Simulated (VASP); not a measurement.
Here is a VASP 6.6.1 calculation.

File INCAR:

```
PREC = Accurate
ENCUT = 500
EDIFF = 1E-6
ISMEAR = 0
SIGMA = 0.1
LREAL = F
LASPH = T
NELM = 120
ALGO = Normal
ISIF = 2
LWAVE = F
LCHARG = T
GGA = PE
LELF = T
LVHAR = T
NBANDS = 30
GGA_COMPAT = F
```

KPOINTS

```
regular mesh
0
Gamma
  4 4 4
```

Contents of POSCAR:

```
Si4B
1.0
   -2.9039971164      2.9039971164      4.1216086680
    2.9039971164     -2.9039971164      4.1216086680
    2.9039971164      2.9039971164     -4.1216086680
Si B
8 2
Direct
    0.1417879927      0.8578414467      0.2839465460
    0.5738949006      0.8578414467      0.7160534540
    0.6078414467      0.8238949006      0.2160534540
    0.6078414467      0.3917879927      0.7839465460
    0.1761050994      0.3921585533      0.7839465460
    0.6082120073      0.3921585533      0.2160534540
    0.1421585533      0.4261050994      0.2839465460
    0.1421585533      0.8582120073      0.7160534540
    0.7500000000      0.2500000000      0.5000000000
    0.0000000000      0.0000000000      0.0000000000
```

Potentials or basis: VASP PAW PBE potentials, release 64 (Si, B).

Launch:

```sh
$ cat potpaw_PBE.64/Si/POTCAR potpaw_PBE.64/B/POTCAR > POTCAR
$ mpirun -np 1 vasp_std > vasp.out
```

(1) What does it give for the pressure?

(2) Predict the largest force.

(3) Estimate the band gap on the k mesh.

Results:

(1) -0.1 GPa.

(2) 0.027 eV/Å.

(3) zero (bands 19 and 20 overlap by 3.13 eV).

Timing: the PBE single point behind this (10 atoms in its input) needed 75 s (wall time) on one MPI rank of Intel Xeon 8481C. The host was shared with other jobs.
